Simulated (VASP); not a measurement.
# BaSi3 (Pm-3m) in VASP: a series of runs

BaSi3 is run at these levels: PBE; tasks: single point, relaxation of cell and atoms.

Program: VASP 6.6.1. These are calculated values, not measurements. Logs are shortened: lines on timing, memory, paths and dates and some standing lists are left out, and cuts for length are marked.

### Step 1. The cell of the first run

It takes space group Pm-3m (No. 221, cubic). The conventional cell has a = 4.467 Å, b = 4.467 Å, c = 4.467 Å, α = 90.00°, β = 90.00°, γ = 90.00°. Within 4.2 Å of Ba (site symmetry m-3m) lie 12 Si at 3.16 Å. Si (site symmetry 4/mmm) has 4 Ba at 3.16 Å and 8 Si at 3.16 Å within 4.2 Å.

### Step 2. Single point, PBE

Contents of INCAR:

```
PREC     = Accurate       # precision mode
ENCUT    = 500            # plane-wave cutoff, eV
EDIFF    = 1E-6           # SCF threshold, eV
ISMEAR   = 0              # smearing method
SIGMA    = 0.1            # smearing width, eV
LREAL    = F              # projectors in reciprocal space
LASPH    = T              # aspherical terms in the spheres
NELM     = 120            # most SCF steps
ALGO     = Normal         # electronic algorithm
ISIF     = 2              # what is computed and relaxed
LWAVE    = F              # write WAVECAR
LCHARG   = T              # write CHGCAR
GGA      = PE             # functional
LELF     = T              # ELF
LVHAR    = T            
NBANDS   = 19             # bands
GGA_COMPAT= F
```

Contents of KPOINTS:

```
regular mesh
0
Gamma
  4 4 4
```

Contents of POSCAR:

```
BaSi3
1.0
    4.4672094770      0.0000000000      0.0000000000
    0.0000000000      4.4672094770      0.0000000000
    0.0000000000      0.0000000000      4.4672094770
Ba Si
1 3
Direct
    0.0000000000      0.0000000000      0.0000000000
    0.0000000000      0.5000000000      0.5000000000
    0.5000000000      0.0000000000      0.5000000000
    0.5000000000      0.5000000000      0.0000000000
```

Potentials or basis: VASP PAW PBE potentials, release 64 (Ba_sv, Si).

Launch:

```console
$ cat potpaw_PBE.64/Ba_sv/POTCAR potpaw_PBE.64/Si/POTCAR > POTCAR
$ mpirun -np 1 vasp_std > vasp.out
```

OUTCAR:

```text
PREC = Accurate
   ENCUT = 500
   EDIFF = 1E-6
   ISMEAR = 0
   LREAL = F
   LASPH = T
   NELM = 120
   ISIF = 2
   GGA = PE

 ion  position               nearest neighbor table
   1  0.000  0.000  0.000-   2 3.16   3 3.16   4 3.16   2 3.16   3 3.16   2 3.16   4 3.16   2 3.16
                             3 3.16   4 3.16   3 3.16   4 3.16
   2  0.000  0.500  0.500-   1 3.16   1 3.16   1 3.16   1 3.16
   3  0.500  0.000  0.500-   1 3.16   1 3.16   1 3.16   1 3.16
   4  0.500  0.500  0.000-   1 3.16   1 3.16   1 3.16   1 3.16

  LATTYP: Found a simple cubic cell.
 ALAT       =     4.4672094770

  Lattice vectors:

 A1 = (   4.4672094770,   0.0000000000,   0.0000000000)
 A2 = (   0.0000000000,   4.4672094770,   0.0000000000)
 A3 = (   0.0000000000,   0.0000000000,   4.4672094770)

Analysis of symmetry for initial positions (statically):
=====================================================================
 Subroutine PRICEL returns:
 Original cell was already a primitive cell.

 Routine SETGRP: Setting up the symmetry group for a
 simple cubic supercell.

 Subroutine GETGRP returns: Found 48 space group operations
 (whereof 48 operations were pure point group operations)
 out of a pool of 48 trial point group operations.

The static configuration has the point symmetry O_h .

Analysis of symmetry for dynamics (positions and initial velocities):
=====================================================================
 Subroutine PRICEL returns:
 Original cell was already a primitive cell.

 Routine SETGRP: Setting up the symmetry group for a
 simple cubic supercell.

 Subroutine GETGRP returns: Found 48 space group operations
 (whereof 48 operations were pure point group operations)
 out of a pool of 48 trial point group operations.

The dynamic configuration has the point symmetry O_h .

 Subroutine INISYM returns: Found 48 space group operations
 (whereof 48 operations are pure point group operations),
 and found     1 'primitive' translations

----------------------------------------------------------------------------------------

                                     Primitive cell

  volume of cell :      89.1475

  direct lattice vectors                    reciprocal lattice vectors
     4.467209477  0.000000000  0.000000000     0.223853393  0.000000000  0.000000000
     0.000000000  4.467209477  0.000000000     0.000000000  0.223853393  0.000000000
[... 74 lines left out ...]
   EDIFF  = 0.1E-05   stopping-criterion for ELM
   LREAL  =      F    real-space projection
   EDIFFG = 0.1E-04   stopping-criterion for IOM
   NSW    =      0    number of steps for IOM
   IBRION =     -1    ionic relax: 0-MD 1-quasi-New 2-CG
   NFREE  =      0    steps in history (QN), initial steepest desc. (CG)
   ISIF   =      2    stress and relaxation
   ISYM   =      2    0-nonsym 1-usesym 2-fastsym
   POTIM  = 0.5000    time-step for ionic-motion
   TEBEG  =    0.0;   TEEND  =   0.0 temperature during run
   PSTRESS=    0.0 pullay stress
   NELECT =      22.0000    total number of electrons
   NUPDOWN=      -1.0000    fix difference up-down
   EMIN   =  10.00;   EMAX   =-10.00  energy-range for DOS
   EFERMI =   0.00;   METHOD = LEGACY
   ISMEAR =     0;   SIGMA  =   0.10  broadening in eV -4-tet -1-fermi 0-gaus
   EFERMI_NEDOS =   21; number of points for ismear=-14 and -15
   IALGO  =     38    algorithm
   IMIX   =      4    mixing-type and parameters
     AMIX     =   0.40;   BMIX     =  1.00
     AMIX_MAG =   1.60;   BMIX_MAG =  1.00
  volume/ion in A,a.u.               =      22.29       150.40
  Fermi-wavevector in a.u.,A,eV,Ry     =   1.026864  1.940491 14.346646  1.054449
  Thomas-Fermi vector in A             =   2.160779
   LORBIT       =      0    0 simple, 1 ext, 2 COOP (PROOUT), +10 PAW based schemes
   GGA     = PE    functional components
   LHFCALC =     F    Hartree Fock is set to
   AEXX    =    0.0000 exact exchange contribution
   IVDW    =     0    specifies the selected vdW correction
   LEPSILON=     F    determine dielectric tensor
   LRPA    =     F    only Hartree local field effects (RPA)
 non-spin polarized calculation
 Gauss-broadening in eV      SIGMA  =   0.10
  energy-cutoff  :      500.00
  volume of cell :       89.15
 maximum number of plane-waves:      2301
 NGX is ok and might be reduce to    36

 number of electron      22.0000002 magnetization

 Free energy of the ion-electron system (eV)
  ---------------------------------------------------
  ext. energy  EPLUGINS =         0.00000000
  ---------------------------------------------------
  free energy    TOTEN  =       -16.54778399 eV

  energy without entropy =      -16.54348397  energy(sigma->0) =      -16.54563398

 E-fermi :   5.4463     XC(G=0): -10.0412

 val. band max:        5.2594938398   @ k =   0.5000   0.5000   0.0000
 cond. band min:       5.5431916692   @ k =   0.5000   0.2500   0.0000
 fundamental gap:      0.2836978294
 Fermi energy:         5.4463022111

 k-point     1 :       0.0000    0.0000    0.0000
  band No.  band energies     occupation
      1     -21.0699      2.00000
      2      -6.5811      2.00000
      3      -6.5811      2.00000
      4      -6.5811      2.00000
      5      -4.4625      2.00000
      6       0.2430      2.00000
[... 197 lines left out ...]
      6      -1.6073      2.00000
[... 11 lines left out ...]
     18      11.1470      0.00000
     19      11.1470      0.00000

------------------------ aborting loop because EDIFF is reached ----------------------------------------

  FORCE on cell =-STRESS in cart. coord.  units (eV):
  Direction    XX          YY          ZZ          XY          YZ          ZX
  --------------------------------------------------------------------------------------
  -------------------------------------------------------------------------------------
  Total        0.2266015      0.2266015      0.2266015      0.0000000      0.0000000      0.0000000
  in kB        4.0725315      4.0725315      4.0725315      0.0000000      0.0000000      0.0000000
  external PRESSURE =       4.0725315 kB  Pullay stress =       0.0000000 kB

 VOLUME and BASIS-vectors are now :
 -----------------------------------------------------------------------------
  energy-cutoff  :      500.00
  volume of cell :       89.15
      direct lattice vectors                 reciprocal lattice vectors
     4.467209477  0.000000000  0.000000000     0.223853393  0.000000000  0.000000000
     0.000000000  4.467209477  0.000000000     0.000000000  0.223853393  0.000000000
     0.000000000  0.000000000  4.467209477     0.000000000  0.000000000  0.223853393

 POSITION                                       TOTAL-FORCE (eV/Angst)
 -----------------------------------------------------------------------------------
      0.00000      0.00000      0.00000         0.000000      0.000000      0.000000
      0.00000      2.23360      2.23360         0.000000      0.000000      0.000000
      2.23360      0.00000      2.23360         0.000000      0.000000      0.000000
      2.23360      2.23360      0.00000         0.000000      0.000000      0.000000
 -----------------------------------------------------------------------------------
    total drift:                               -0.000000     -0.000000      0.000000

  FREE ENERGIE OF THE ION-ELECTRON SYSTEM (eV)
  ---------------------------------------------------
  free  energy   TOTEN  =       -16.5477839884 eV

  energy  without entropy=      -16.5434839703  energy(sigma->0) =      -16.54563398
```

stdout:

```text
POSCAR found type information on POSCAR BaSi
 POSCAR found :  2 types and       4 ions
 scaLAPACK will be used
 LDA part: xc-table for (Slater+PW92), standard interpolation
 POSCAR, INCAR and KPOINTS ok, starting setup
 FFT: planning ... GRIDC
 FFT: planning ... GRID_SOFT
 FFT: planning ... GRID
 WAVECAR not read
 entering main loop
```

Run time: 19 s. Hardware: 1 thread of Intel Xeon (Emerald Rapids), shared host; peak memory 0.21 GiB.

Results:

```
Free energy            : -16.5478 eV
Pressure               : 0.4 GPa
Band gap on the k mesh : zero (bands 11 and 12 overlap by 1.84 eV)
```

Levels at points of the mesh, in eV from the Fermi level:
```csv
k point,band 8,band 9,band 10,band 11,band 12,band 13,band 14,band 15
"(0.00, 0.00, 0.00)",-1.88,-1.88,-1.88,1.65,1.65,1.65,2.82,2.82
"(0.50, 0.00, 0.00)",-2.44,-2.44,-1.70,0.50,0.50,1.01,1.14,3.20
"(0.50, 0.50, 0.00)",-3.61,-1.19,-1.19,-0.62,-0.19,1.27,1.27,3.64
"(0.50, 0.50, 0.50)",-4.50,-1.40,-1.40,-1.40,4.36,4.92,4.92,4.92
```

Caveat: spin-orbit coupling is left out, which moves the levels of the heavy elements.

### Step 3. Relaxation of cell and atoms, PBE

This run uses another cell than the first one, of 26.00 Å³/atom.

Contents of INCAR:

```
PREC = Accurate
ENCUT = 500
EDIFF = 1E-7
ISMEAR = 0
SIGMA = 0.1
LREAL = F
LASPH = T
NELM = 120
ALGO = Normal
ISIF = 3
LWAVE = F
LCHARG = F
GGA = PE
IBRION = 2
NSW = 90
EDIFFG = -0.04
GGA_COMPAT = F
NELMIN = 4
```

KPOINTS is that of step 2.

Contents of POSCAR:

```
BaSi3
1.0
    4.7026856123      0.0000000000      0.0000000000
    0.0000000000      4.7026856123      0.0000000000
    0.0000000000      0.0000000000      4.7026856123
Ba Si
1 3
Direct
    0.0000000000      0.0000000000      0.0000000000
    0.5000000000      0.0000000000      0.0000000000
    0.0000000000      0.5000000000      0.0000000000
    0.0000000000      0.0000000000      0.5000000000
```

Potentials or basis: VASP PAW PBE potentials, release 64 (Ba_sv, Si).

Launch:

```console
$ cat potpaw_PBE.64/Ba_sv/POTCAR potpaw_PBE.64/Si/POTCAR > POTCAR
$ mpirun -np 1 vasp_std > vasp.out
```

OUTCAR:

```text
PREC = Accurate
   ENCUT = 500
   EDIFF = 1E-7
   ISMEAR = 0
   LREAL = F
   LASPH = T
   NELM = 120
   ISIF = 3
   GGA = PE
   IBRION = 2
   NSW = 90
   EDIFFG = -0.04
   NELMIN = 4

 ion  position               nearest neighbor table
   1  0.000  0.000  0.000-   2 2.35   3 2.35   4 2.35   4 2.35   3 2.35   2 2.35
   2  0.500  0.000  0.000-   1 2.35   1 2.35
   3  0.000  0.500  0.000-   1 2.35   1 2.35
   4  0.000  0.000  0.500-   1 2.35   1 2.35

  LATTYP: Found a simple cubic cell.
 ALAT       =     4.7026856123

  Lattice vectors:

 A1 = (   4.7026856123,   0.0000000000,   0.0000000000)
 A2 = (   0.0000000000,   4.7026856123,   0.0000000000)
 A3 = (   0.0000000000,   0.0000000000,   4.7026856123)

Analysis of symmetry for initial positions (statically):
=====================================================================
[... 181 lines left out ...]
      8       3.8661      0.03543
      9       3.8661      0.03543
     10       3.8661      0.03543
     11       4.6802      0.00000
     12       4.6802      0.00000
     13       4.6802      0.00000
     14       4.9870      0.00000
[... 350 lines left out ...]
--------------------------------------- Ionic step        6  -------------------------------------------

 number of electron      22.0000006 magnetization

 Free energy of the ion-electron system (eV)
  ---------------------------------------------------
  ext. energy  EPLUGINS =         0.00000000
  ---------------------------------------------------
  free energy    TOTEN  =        -9.24215727 eV

  energy without entropy =       -9.16504122  energy(sigma->0) =       -9.20359924

 E-fermi :  -0.5626     XC(G=0):  -6.1311

 val. band max:       -0.5670791369   @ k =   0.2500   0.2500   0.2500
 cond. band min:      -0.5260434743   @ k =   0.5000   0.2500   0.2500
 fundamental gap:      0.0410356626
 Fermi energy:        -0.5625962981

 k-point     1 :       0.0000    0.0000    0.0000
  band No.  band energies     occupation
      1     -27.2862      2.00000
      2     -12.8113      2.00000
      3     -12.8113      2.00000
      4     -12.8113      2.00000
      5      -7.5388      2.00000
      6      -6.9212      2.00000
      7      -6.9212      2.00000
      8      -0.6428      1.74337
      9      -0.6428      1.74337
     10      -0.6428      1.74337
     11       0.2818      0.00000
     12       0.2818      0.00000
     13       0.2818      0.00000
     14       1.1962      0.00000
[... 192 lines left out ...]
  FREE ENERGIE OF THE ION-ELECTRON SYSTEM (eV)
  ---------------------------------------------------
  free  energy   TOTEN  =        -9.2421572653 eV

  energy  without entropy=       -9.1650412166  energy(sigma->0) =       -9.20359924

 reached required accuracy - stopping structural energy minimisation
```

CONTCAR:

```text
BaSi3
   1.00000000000000
     6.0701620504243019   -0.0000000000000000    0.0000000000000000
     0.0000000000000000    6.0701620504243019    0.0000000000000000
    -0.0000000000000000   -0.0000000000000000    6.0701620504243019
  Ba              Si
     1     3
Direct
     0.0000000000000000    0.0000000000000000    0.0000000000000000
     0.5000000000000000    0.0000000000000000    0.0000000000000000
     0.0000000000000000    0.5000000000000000    0.0000000000000000
     0.0000000000000000    0.0000000000000000    0.5000000000000000

  0.00000000E+00  0.00000000E+00  0.00000000E+00
  0.00000000E+00  0.00000000E+00  0.00000000E+00
  0.00000000E+00  0.00000000E+00  0.00000000E+00
  0.00000000E+00  0.00000000E+00  0.00000000E+00
```

It took 89 s on 1 thread of Intel Xeon 8481C, shared host; peak memory 0.21 GiB.

Results:

```yaml
Free_energy: -9.2422 eV
Relaxed_volume: 55.92 Å³/atom
Relaxed_cell: a = 6.070 Å, b = 6.070 Å, c = 6.070 Å, α = 90.00°, β = 90.00°, γ = 90.00°
Space_group_after_relaxing_to_0.1_Å: Pm-3m (No. 221)
Energy_gained_by_relaxing: 1194.2 meV/atom
Ionic_steps: 6
Pressure_after_relaxing: 0.0 GPa
Band_gap_on_the_k_mesh: zero (bands 11 and 12 overlap by 1.54 eV)
```

The path:
```csv
step,energy change (eV),largest force (eV/Å),pressure (GPa),volume (Å³)
1,0.0000,0.0000,30.14,104.00
2,-4.7157,0.0000,0.83,196.37
3,-4.7424,0.0000,0.57,202.57
4,-4.7712,0.0000,0.19,215.36
5,-4.7569,0.0000,-0.37,242.55
6,-4.7766,0.0000,0.02,223.67
```

Final structure:
```xyz
4
Lattice="6.0702 0.0000 0.0000 0.0000 6.0702 0.0000 0.0000 0.0000 6.0702" Properties=species:S:1:pos:R:3 pbc="T T T"
Ba    0.0000    0.0000    0.0000
Si    3.0351    0.0000    0.0000
Si    0.0000    3.0351    0.0000
Si    0.0000    0.0000    3.0351
```

Caveat: the volume moved by over 15 % at a fixed basis, so the end points are rough; spin-orbit coupling is left out, which moves the levels of the heavy elements.

### Step 4. Single point, PBE

This run uses another cell than the first one, of 55.30 Å³/atom.

Contents of INCAR:

```
ALGO = Normal
EDIFF = 1E-6
ENCUT = 500
GGA = PE
GGA_COMPAT = F
ISIF = 2
ISMEAR = 0
LASPH = T
LCHARG = F
LREAL = F
LWAVE = F
NBANDS = 19
NELM = 120
PREC = Accurate
SIGMA = 0.1
```

Contents of KPOINTS:

```
k-points
0
Gamma
  4 4 4
```

Contents of POSCAR:

```
BaSi3
1.0
    6.0478998274      0.0000000000      0.0000000000
    0.0000000000      6.0478998274      0.0000000000
    0.0000000000      0.0000000000      6.0478998274
Ba Si
1 3
Direct
    0.0000000000      0.0000000000      0.0000000000
    0.5000000000      0.0000000000      0.0000000000
    0.0000000000      0.5000000000      0.0000000000
    0.0000000000      0.0000000000      0.5000000000
```

Launch:

```console
$ cat potpaw_PBE.64/Ba_sv/POTCAR potpaw_PBE.64/Si/POTCAR > POTCAR
$ mpirun -np 1 vasp_std > vasp.out
```

Wall time 67 s (1 thread of Intel Xeon 8481C, shared host); peak memory 0.32 GiB.

It converged, with:

| Item | Value |
| --- | --- |
| Free energy | -9.2488 eV |
| Pressure | 0.1 GPa |
| Band gap on the k mesh | zero (bands 11 and 12 overlap by 1.56 eV) |

Levels at points of the mesh, in eV from the Fermi level:
| k point | band 9 | band 10 | band 11 | band 12 | band 13 | band 14 |
| --- | --- | --- | --- | --- | --- | --- |
| (0.00, 0.00, 0.00) | -0.08 | -0.08 | 0.85 | 0.85 | 0.85 | 1.79 |
| (0.50, 0.00, 0.00) | -0.09 | -0.09 | 0.04 | 0.28 | 0.28 | 0.56 |
| (0.50, 0.50, 0.00) | -1.16 | -0.72 | -0.05 | -0.05 | 0.33 | 0.33 |
| (0.50, 0.50, 0.50) | -1.14 | -1.14 | -1.14 | -0.70 | -0.70 | 1.81 |

Caveat: spin-orbit coupling is left out, which moves the levels of the heavy elements.

### Step 5. The runs side by side

| task | cell | gap on the mesh (eV) | pressure (GPa) |
| --- | --- | --- | --- |
| single point | a = 4.467 Å, 4 atoms, atomic positions A | none | 0.4 |
| relaxation of cell and atoms | relaxed from a = 4.703 Å, 4 atoms, atomic positions B | none | 0.0 |
| single point | a = 6.048 Å, 4 atoms, atomic positions B | none | 0.1 |

Alike in all rows: level PBE; potentials or basis VASP PAW PBE potentials, release 64 (Ba_sv, Si); no spin polarisation; k mesh 4 × 4 × 4; cutoff (eV) 500; smearing gaussian 0.1 eV.

Caveats: spin-orbit coupling is left out, which moves the levels of the heavy elements; the volume moved by over 15 % at a fixed basis, so the end points are rough (at least some runs).

Total energies depend on the potentials used, so only differences within one code and one set of settings carry meaning.

The gap in the log of VASP goes by the Fermi energy; the results here count the filled bands.